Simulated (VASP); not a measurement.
# AlRu (Pm-3m) in VASP: a series of runs, part 2 of 2

VASP 6.6.1. Earlier steps stand in the parts before.

### Step 3. Relaxation of cell and atoms, PBE

This run uses another cell than the first one, of 13.52 Å³/atom, 0.998 times its volume.

INCAR

```
SYSTEM = AlRu
PREC = Accurate
ENCUT = 600
EDIFF = 1E-6
ISMEAR = 0
SIGMA = 0.1
LREAL = .False.
LASPH = .True.
NELM = 60
ALGO = Normal
ISIF = 3
LWAVE = .False.
LCHARG = .False.
GGA = PE
IBRION = 2
NSW = 80
EDIFFG = -0.01
```

KPOINTS

```
regular mesh
0
Gamma
  14 14 14
  0 0 0
```

POSCAR

```
AlRu
1.0
    3.0016755215      0.0000000000      0.0000000000
    0.0000000000      3.0016755215      0.0000000000
    0.0000000000      0.0000000000      3.0016755215
Al Ru
1 1
Direct
    0.0000000000      0.0000000000      0.0000000000
    0.5000000000      0.5000000000      0.5000000000
```

Potentials or basis: VASP PAW PBE potentials, release 64 (Al, Ru_pv).

Command:

```bash
> cat potpaw_PBE.64/Al/POTCAR potpaw_PBE.64/Ru_pv/POTCAR > POTCAR
> mpirun -np 1 vasp_std > vasp.out
```

OUTCAR:

```text
SYSTEM = AlRu
   PREC = Accurate
   ENCUT = 600
   EDIFF = 1E-6
   ISMEAR = 0
   LREAL = .False.
   LASPH = .True.
   NELM = 60
   ISIF = 3
   GGA = PE
   IBRION = 2
   NSW = 80
   EDIFFG = -0.01

 ion  position               nearest neighbor table
   1  0.000  0.000  0.000-   2 2.60   2 2.60   2 2.60   2 2.60   2 2.60   2 2.60   2 2.60   2 2.60

   2  0.500  0.500  0.500-   1 2.60   1 2.60   1 2.60   1 2.60   1 2.60   1 2.60   1 2.60   1 2.60

  LATTYP: Found a simple cubic cell.
 ALAT       =     3.0016755215

  Lattice vectors:

 A1 = (   3.0016755215,   0.0000000000,   0.0000000000)
 A2 = (   0.0000000000,   3.0016755215,   0.0000000000)
 A3 = (   0.0000000000,   0.0000000000,   3.0016755215)

Analysis of symmetry for initial positions (statically):
[... 269 lines left out ...]
      4       0.9434      2.00000
      5       7.0490      2.00000
      6       7.0490      2.00000
      7      10.7235      0.01195
      8      10.7235      0.01195
      9      10.7235      0.01195
     10      16.5678      0.00000
     11      16.5678      0.00000
     12      16.5678      0.00000
[... 331 lines left out ...]
 k-point    24 :       0.3571    0.2143    0.0000
  band No.  band energies     occupation
      1     -31.3673      2.00000
      2     -31.2759      2.00000
      3     -31.1935      2.00000
      4       3.7694      2.00000
      5       6.6731      2.00000
      6       8.0469      2.00000
      7       8.9558      2.00000
      8       9.3777      2.00000
      9      10.2146      2.00000
     10      13.1502      0.00000
     11      16.8132      0.00000
     12      19.4096      0.00000

 [... further k-points ...]

------------------------ aborting loop because EDIFF is reached ----------------------------------------

  FORCE on cell =-STRESS in cart. coord.  units (eV):
  Direction    XX          YY          ZZ          XY          YZ          ZX
  --------------------------------------------------------------------------------------
  -------------------------------------------------------------------------------------
  Total        0.0041846      0.0041846      0.0041846     -0.0000000     -0.0000000      0.0000000
  in kB        0.2474200      0.2474200      0.2474200     -0.0000000     -0.0000000      0.0000000
  external PRESSURE =       0.2474200 kB  Pullay stress =       0.0000000 kB
[... 17 lines left out ...]
  FREE ENERGIE OF THE ION-ELECTRON SYSTEM (eV)
  ---------------------------------------------------
  free  energy   TOTEN  =       -14.2581021262 eV

  energy  without entropy=      -14.2482695764  energy(sigma->0) =      -14.25318585

 reached required accuracy - stopping structural energy minimisation
```

CONTCAR:

```text
AlRu
   1.00000000000000
     3.0036031836568680   -0.0000000000000000    0.0000000000000000
    -0.0000000000000000    3.0036031836568680   -0.0000000000000000
     0.0000000000000000    0.0000000000000000    3.0036031836568680
  Al              Ru
     1     1
Direct
     0.0000000000000000    0.0000000000000000    0.0000000000000000
     0.5000000000000000    0.5000000000000000    0.5000000000000000

  0.00000000E+00  0.00000000E+00  0.00000000E+00
  0.00000000E+00  0.00000000E+00  0.00000000E+00
```

Run time: 65 s. Hardware: 1 thread of AMD EPYC 7R13 (Zen 3), shared host; peak memory 0.15 GiB.

Results:

- Free energy: -14.2581 eV
- Relaxed volume: 13.55 Å³/atom
- Relaxed cell: a = 3.004 Å, b = 3.004 Å, c = 3.004 Å, α = 90.00°, β = 90.00°, γ = 90.00°
- Space group after relaxing (to 0.05 Å): Pm-3m (No. 221)
- Energy gained by relaxing: 0.0 meV/atom
- Ionic steps: 3
- Pressure after relaxing: 0.0 GPa

Final structure:
```
Al Ru
1.0
     3.00360    0.00000    0.00000
     0.00000    3.00360    0.00000
     0.00000    0.00000    3.00360
Al Ru
1 1
Direct
  0.00000 0.00000 0.00000
  0.50000 0.50000 0.50000
```

### Step 4. Single point, PBE

This run uses another cell than the first one, of 13.52 Å³/atom, 0.998 times its volume.

INCAR

```
SYSTEM = AlRu
PREC = Accurate ; ENCUT = 500
EDIFF = 1E-6 ; ISMEAR = 0
SIGMA = 0.1 ; LREAL = .False.
LASPH = .True. ; NELM = 120
ALGO = Normal ; ISIF = 2
LWAVE = .False. ; LCHARG = .False.
GGA = PE ; NBANDS = 16
GGA_COMPAT = .False.
```

KPOINTS

```
Automatic mesh
0
Gamma
  6 6 6
  0 0 0
```

POSCAR is that of step 3.

Potentials or basis: VASP PAW PBE potentials, release 64 (Al, Ru_pv).

Command:

```bash
> cat potpaw_PBE.64/Al/POTCAR potpaw_PBE.64/Ru_pv/POTCAR > POTCAR
> mpirun -np 1 vasp_std > vasp.out
```

OUTCAR:

```text
SYSTEM = AlRu
   PREC = Accurate
   ENCUT = 500
   EDIFF = 1E-6
   ISMEAR = 0
   LREAL = .False.
   LASPH = .True.
   NELM = 120
   ISIF = 2
   GGA = PE

 ion  position               nearest neighbor table
   1  0.000  0.000  0.000-   2 2.60   2 2.60   2 2.60   2 2.60   2 2.60   2 2.60   2 2.60   2 2.60

   2  0.500  0.500  0.500-   1 2.60   1 2.60   1 2.60   1 2.60   1 2.60   1 2.60   1 2.60   1 2.60

  LATTYP: Found a simple cubic cell.
 ALAT       =     3.0016755215

  Lattice vectors:

 A1 = (   3.0016755215,   0.0000000000,   0.0000000000)
 A2 = (   0.0000000000,   3.0016755215,   0.0000000000)
 A3 = (   0.0000000000,   0.0000000000,   3.0016755215)

Analysis of symmetry for initial positions (statically):
=====================================================================
 Subroutine PRICEL returns:
 Original cell was already a primitive cell.

 Routine SETGRP: Setting up the symmetry group for a
 simple cubic supercell.

 Subroutine GETGRP returns: Found 48 space group operations
 (whereof 48 operations were pure point group operations)
 out of a pool of 48 trial point group operations.

The static configuration has the point symmetry O_h .

Analysis of symmetry for dynamics (positions and initial velocities):
=====================================================================
 Subroutine PRICEL returns:
 Original cell was already a primitive cell.

 Routine SETGRP: Setting up the symmetry group for a
 simple cubic supercell.

 Subroutine GETGRP returns: Found 48 space group operations
 (whereof 48 operations were pure point group operations)
 out of a pool of 48 trial point group operations.

The dynamic configuration has the point symmetry O_h .

 Subroutine INISYM returns: Found 48 space group operations
 (whereof 48 operations are pure point group operations),
 and found     1 'primitive' translations

----------------------------------------------------------------------------------------

                                     Primitive cell

  volume of cell :      27.0453

  direct lattice vectors                    reciprocal lattice vectors
     3.001675522  0.000000000  0.000000000     0.333147268  0.000000000  0.000000000
     0.000000000  3.001675522  0.000000000     0.000000000  0.333147268  0.000000000
     0.000000000  0.000000000  3.001675522     0.000000000  0.000000000  0.333147268

  length of vectors
     3.001675522  3.001675522  3.001675522     0.333147268  0.333147268  0.333147268

  position of ions in fractional coordinates (direct lattice)
     0.000000000  0.000000000  0.000000000
     0.500000000  0.500000000  0.500000000

  ion indices of the primitive-cell ions
   primitive index   ion index
                 1           1
                 2           2

----------------------------------------------------------------------------------------

 KPOINTS: Automatic mesh

Automatic generation of k-mesh.
 Grid dimensions read from file:
 generate k-points for:    6    6    6

 Generating k-lattice:

  Cartesian coordinates                     Fractional coordinates (reciprocal lattice)
     0.055524545  0.000000000  0.000000000     0.166666667  0.000000000  0.000000000
     0.000000000  0.055524545  0.000000000     0.000000000  0.166666667  0.000000000
     0.000000000  0.000000000  0.055524545     0.000000000  0.000000000  0.166666667

  Length of vectors
     0.055524545  0.055524545  0.055524545

  Shift w.r.t. Gamma in fractional coordinates (k-lattice)
     0.000000000  0.000000000  0.000000000

 Subroutine IBZKPT returns following result:
 ===========================================

 Found     20 irreducible k-points:

 Following reciprocal coordinates:
            Coordinates               Weight
  0.000000  0.000000  0.000000      1.000000
  0.166667  0.000000  0.000000      6.000000
  0.333333  0.000000  0.000000      6.000000
  0.500000  0.000000  0.000000      3.000000
  0.166667  0.166667  0.000000     12.000000
  0.333333  0.166667  0.000000     24.000000
[... 12 lines left out ...]
  0.500000  0.500000  0.333333      6.000000
  0.500000  0.500000  0.500000      1.000000
   k-points           NKPTS =     20   k-points in BZ     NKDIM =     20   number of bands    NBANDS=     16
   number of dos      NEDOS =    301   number of ions     NIONS =      2
   total plane-waves  NPLWV =  13824
   dimension x,y,z NGX =    24 NGY =   24 NGZ =   24
   dimension x,y,z NGXF=    48 NGYF=   48 NGZF=   48
   ions per type =               1   1
   NGX,Y,Z   is equivalent  to a cutoff of  13.29, 13.29, 13.29 a.u.
   NGXF,Y,Z  is equivalent  to a cutoff of  26.58, 26.58, 26.58 a.u.
 SYSTEM =  AlRu
   PREC   = accura    normal or accurate (medium, high low for compatibility)
   ISTART =      0    job   : 0-new  1-cont  2-samecut
   ICHARG =      2    charge: 1-file 2-atom 10-const
   ISPIN  =      1    spin polarized calculation?
   LNONCOLLINEAR =      F non collinear calculations
   LSORBIT =      F    spin-orbit coupling
   LASPH  =      T    aspherical Exc in radial PAW
   ENCUT  =  500.0 eV  36.75 Ry    6.06 a.u.   5.47  5.47  5.47*2*pi/ulx,y,z
   NELM   =    120;   NELMIN=  2; NELMDL= -5     # of ELM steps
   EDIFF  = 0.1E-05   stopping-criterion for ELM
   LREAL  =      F    real-space projection
   EDIFFG = 0.1E-04   stopping-criterion for IOM
   NSW    =      0    number of steps for IOM
   IBRION =     -1    ionic relax: 0-MD 1-quasi-New 2-CG
   NFREE  =      0    steps in history (QN), initial steepest desc. (CG)
   ISIF   =      2    stress and relaxation
   ISYM   =      2    0-nonsym 1-usesym 2-fastsym
   POTIM  = 0.5000    time-step for ionic-motion
   TEBEG  =    0.0;   TEEND  =   0.0 temperature during run
   PSTRESS=    0.0 pullay stress
   NELECT =      17.0000    total number of electrons
   NUPDOWN=      -1.0000    fix difference up-down
   EMIN   =  10.00;   EMAX   =-10.00  energy-range for DOS
   EFERMI =   0.00;   METHOD = LEGACY
   ISMEAR =     0;   SIGMA  =   0.10  broadening in eV -4-tet -1-fermi 0-gaus
   EFERMI_NEDOS =   21; number of points for ismear=-14 and -15
   IALGO  =     38    algorithm
   IMIX   =      4    mixing-type and parameters
     AMIX     =   0.40;   BMIX     =  1.00
     AMIX_MAG =   1.60;   BMIX_MAG =  1.00
  volume/ion in A,a.u.               =      13.52        91.26
  Fermi-wavevector in a.u.,A,eV,Ry     =   1.402364  2.650084 26.757551  1.966625
  Thomas-Fermi vector in A             =   2.525133
   LORBIT       =      0    0 simple, 1 ext, 2 COOP (PROOUT), +10 PAW based schemes
   GGA     = PE    functional components
   LHFCALC =     F    Hartree Fock is set to
   AEXX    =    0.0000 exact exchange contribution
   IVDW    =     0    specifies the selected vdW correction
   LEPSILON=     F    determine dielectric tensor
   LRPA    =     F    only Hartree local field effects (RPA)
 non-spin polarized calculation
 Gauss-broadening in eV      SIGMA  =   0.10
  energy-cutoff  :      500.00
  volume of cell :       27.05
 maximum number of plane-waves:       700
 NGX is ok and might be reduce to    24
   NGX = 11   NGY = 11   NGZ = 11

 number of electron      16.9999995 magnetization

 Free energy of the ion-electron system (eV)
  ---------------------------------------------------
  ext. energy  EPLUGINS =         0.00000000
  ---------------------------------------------------
  free energy    TOTEN  =       -14.26095780 eV

  energy without entropy =      -14.24769008  energy(sigma->0) =      -14.25432394

 E-fermi :  10.4489     XC(G=0): -12.5168

 val. band max:       10.4456744096   @ k =   0.3333   0.1667   0.0000
 cond. band min:      10.5217505895   @ k =   0.5000   0.1667   0.0000
 fundamental gap:      0.0760761799
 Fermi energy:        10.4488939353

 k-point     1 :       0.0000    0.0000    0.0000
  band No.  band energies     occupation
      1     -31.2004      2.00000
      2     -31.2004      2.00000
      3     -31.2004      2.00000
      4       0.9572      2.00000
      5       7.0706      2.00000
      6       7.0706      2.00000
[... 8 lines left out ...]
     15      22.6582      0.00000
     16      25.4904      0.00000
[... 343 lines left out ...]
 k-point    20 :       0.5000    0.5000    0.5000
  band No.  band energies     occupation
      1     -31.3539      2.00000
      2     -31.3539      2.00000
      3     -31.3539      2.00000
      4       5.9929      2.00000
      5       5.9929      2.00000
      6       5.9929      2.00000
[... 8 lines left out ...]
     15      19.0016      0.00000
     16      22.3425      0.00000

------------------------ aborting loop because EDIFF is reached ----------------------------------------

  FORCE on cell =-STRESS in cart. coord.  units (eV):
  Direction    XX          YY          ZZ          XY          YZ          ZX
  --------------------------------------------------------------------------------------
  -------------------------------------------------------------------------------------
  Total        0.0584326      0.0584326      0.0584326     -0.0000000     -0.0000000      0.0000000
  in kB        3.4615826      3.4615826      3.4615826     -0.0000000     -0.0000000      0.0000000
  external PRESSURE =       3.4615826 kB  Pullay stress =       0.0000000 kB

 VOLUME and BASIS-vectors are now :
 -----------------------------------------------------------------------------
  energy-cutoff  :      500.00
  volume of cell :       27.05
      direct lattice vectors                 reciprocal lattice vectors
     3.001675522  0.000000000  0.000000000     0.333147268  0.000000000  0.000000000
     0.000000000  3.001675522  0.000000000     0.000000000  0.333147268  0.000000000
     0.000000000  0.000000000  3.001675522     0.000000000  0.000000000  0.333147268

 POSITION                                       TOTAL-FORCE (eV/Angst)
 -----------------------------------------------------------------------------------
      0.00000      0.00000      0.00000         0.000000      0.000000      0.000000
      1.50084      1.50084      1.50084         0.000000      0.000000      0.000000
 -----------------------------------------------------------------------------------
    total drift:                                0.000000     -0.000000     -0.000000

  FREE ENERGIE OF THE ION-ELECTRON SYSTEM (eV)
  ---------------------------------------------------
  free  energy   TOTEN  =       -14.2609577973 eV

  energy  without entropy=      -14.2476900774  energy(sigma->0) =      -14.25432394
```

stdout:

```text
POSCAR found type information on POSCAR AlRu
 POSCAR found :  2 types and       2 ions
 scaLAPACK will be used
 LDA part: xc-table for (Slater+PW92), standard interpolation
 POSCAR, INCAR and KPOINTS ok, starting setup
 FFT: planning ... GRIDC
 FFT: planning ... GRID_SOFT
 FFT: planning ... GRID
 WAVECAR not read
 entering main loop
```

Run time: 4.2 s. Hardware: 1 thread of Intel Xeon Platinum 8559C (Emerald Rapids), shared host; peak memory 0.13 GiB.

What came out:

```yaml
Free_energy: -14.2610 eV
Pressure: 0.3 GPa
```

Levels at points of the mesh, in eV from the Fermi level:
| k point | band 6 | band 7 | band 8 | band 9 | band 10 | band 11 |
| --- | --- | --- | --- | --- | --- | --- |
| (0.00, 0.00, 0.00) | -3.38 | 0.29 | 0.29 | 0.29 | 6.15 | 6.15 |
| (0.50, 0.00, 0.00) | -2.59 | -1.46 | -1.46 | 0.54 | 2.38 | 7.58 |
| (0.50, 0.50, 0.00) | -1.24 | -1.24 | -1.03 | -1.03 | 1.64 | 5.37 |
| (0.50, 0.50, 0.50) | -4.46 | 1.73 | 1.73 | 2.62 | 4.24 | 4.24 |

### Step 5. The runs side by side

| task | cell | k mesh | cutoff (eV) | gap on the mesh (eV) | pressure (GPa) |
| --- | --- | --- | --- | --- | --- |
| single point | a = 3.004 Å, 2 atoms | 14 × 14 × 14 | 520 | none | 0.0 |
| relaxation of cell and atoms | relaxed from a = 3.002 Å, 2 atoms | 14 × 14 × 14 | 600 | none | 0.0 |
| single point | a = 3.002 Å, 2 atoms | 6 × 6 × 6 | 500 | none | 0.3 |

Alike in all rows: level PBE; potentials or basis VASP PAW PBE potentials, release 64 (Al, Ru_pv); no spin polarisation; smearing gaussian 0.1 eV.

Absolute energies hang on the potentials; compare differences alone.
